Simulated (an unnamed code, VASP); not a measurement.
Two plane-wave programs on Ta6F

```xyz
7
Lattice="4.6002 0.0000 0.0000 -2.3001 3.9839 0.0000 0.0000 0.0000 21.4018" Properties=species:S:1:pos:R:3 pbc="T T T"
Ta    2.3001    1.3280    4.0000
Ta    0.0000    2.6559    4.9390
Ta    0.0000    0.0000    5.8780
Ta    2.3001    1.3280    6.7582
Ta    0.0000    2.6559    7.5839
Ta    0.0000    0.0000    8.4018
F     2.3001   -1.3280   10.2718
```

Alike in both runs: task single point; functional LDA; k mesh 6 × 6 × 1; occupations gaussian, width 0.1 eV; collinear spin.

```csv
,VASP,unnamed code
version,VASP 6.6.1,unnamed code
potentials or method,"VASP PAW LDA potentials, release 64 (Ta_pv, F), cutoff 520 eV","scalar-relativistic, plane waves, PAW"
valence electrons in the cell,73,85
```

|  | VASP | unnamed code | unnamed code less VASP |
| --- | --- | --- | --- |
| gap on the k mesh at the Fermi level (eV) | none | none | - |
| rms of the force components (eV/Å) | 1.104 | 1.094 | -0.0105 |
| net moment per atom (μB) | 0.00 | 0.00 | 0.000 |
| work function, face that differs most (eV) | 7.74 | 7.72 | -0.017 |

LDA's correlation is that of Perdew and Zunger in VASP and of Perdew and Wang (1992) in the unnamed code. Atom by atom the forces differ by 0.025 eV/Å (rms over components). A gap of «none» marks a metal or a gap that the smearing closes. VASP's potentials hold 73 valence electrons a cell and the unnamed code's 85, so a difference there can come from the potentials and not from the codes. The unnamed code's warnings: seeded moment not kept.

Spin-orbit coupling is off throughout.

Run times:

- unnamed code: 49 s of wall time on 2 threads of an Arm Neoverse N1, started by `dft run input.yaml --threads 2 --pin off --max-ram 6144MiB --backend cpu --events-out ev --progress --plain --runs-dir out`.

Each time is that of a single run on a shared host, so it is rough. A run may also have computed things that aren't shown. The unnamed code was a development build.
